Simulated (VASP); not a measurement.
Wanted: the native input for a VASP 6.6.1 run.

- Task: single point
- Functional: PBEsol
- Potentials or basis: VASP PAW PBE potentials, release 64 (W_sv, S)
- Cutoff: 500 eV
- k mesh: 4 × 4 × 1
- Occupations: fermi-dirac, width 0.1 eV
- Spin: no spin polarisation
- Dipole correction: no
- Further INCAR settings: ALGO = Normal; EDIFF = 1e-06; NBANDS = 35

The structure of WS2 lies in POSCAR:

```
WS2
1.0
    3.1832085600      0.0000000000      0.0000000000
   -1.5916042800      2.7567394800      0.0000000000
    0.0000000000      0.0000000000     23.6687632500
W S
2 4
Direct
    0.3333333333      0.6666666667      0.6373175400
    0.6666666667      0.3333333333      0.3626824600
    0.3333333333      0.6666666667      0.2968161100
    0.6666666667      0.3333333333      0.5714418300
    0.3333333333      0.6666666667      0.4285581700
    0.6666666667      0.3333333333      0.7031838900
```

One way to write it, as run:

INCAR

```
PREC     = Accurate       # precision mode
ENCUT    = 500            # plane-wave cutoff, eV
EDIFF    = 1E-6           # SCF threshold, eV
ISMEAR   = -1             # smearing method
SIGMA    = 0.1            # smearing width, eV
LREAL    = False          # projectors in reciprocal space
LASPH    = True           # aspherical terms in the spheres
NELM     = 120            # most SCF steps
ALGO     = Normal         # electronic algorithm
ISIF     = 2              # what is computed and relaxed
LWAVE    = False          # write WAVECAR
LCHARG   = True           # write CHGCAR
GGA      = PS             # functional
LELF     = True           # ELF
LVHAR    = True         
NBANDS   = 35             # bands
GGA_COMPAT= False
```

KPOINTS

```
regular mesh
0
Gamma
  4 4 1
```

Potentials or basis: VASP PAW PBE potentials, release 64 (W_sv, S).

Command:

```bash
$ cat potpaw_PBE.64/W_sv/POTCAR potpaw_PBE.64/S/POTCAR > POTCAR
$ mpirun -np 1 vasp_std > vasp.out
```

It gave:

```json
{"Largest force": "0.152 eV/Å", "Band gap on the k mesh": "1.87 eV (least direct gap 2.58 eV)"}
```

Caveat: the k points lie up to 0.57 Å⁻¹ apart; there is no dipole correction, which matters where the two faces differ; the PAW data sets were made with another functional, which shifts forces and pressure a little; spin-orbit coupling is left out, which moves the levels of the heavy elements.

It took 48 s on 1 thread of Intel Xeon 8481C, with other jobs on the host, peak memory 0.3 GiB.
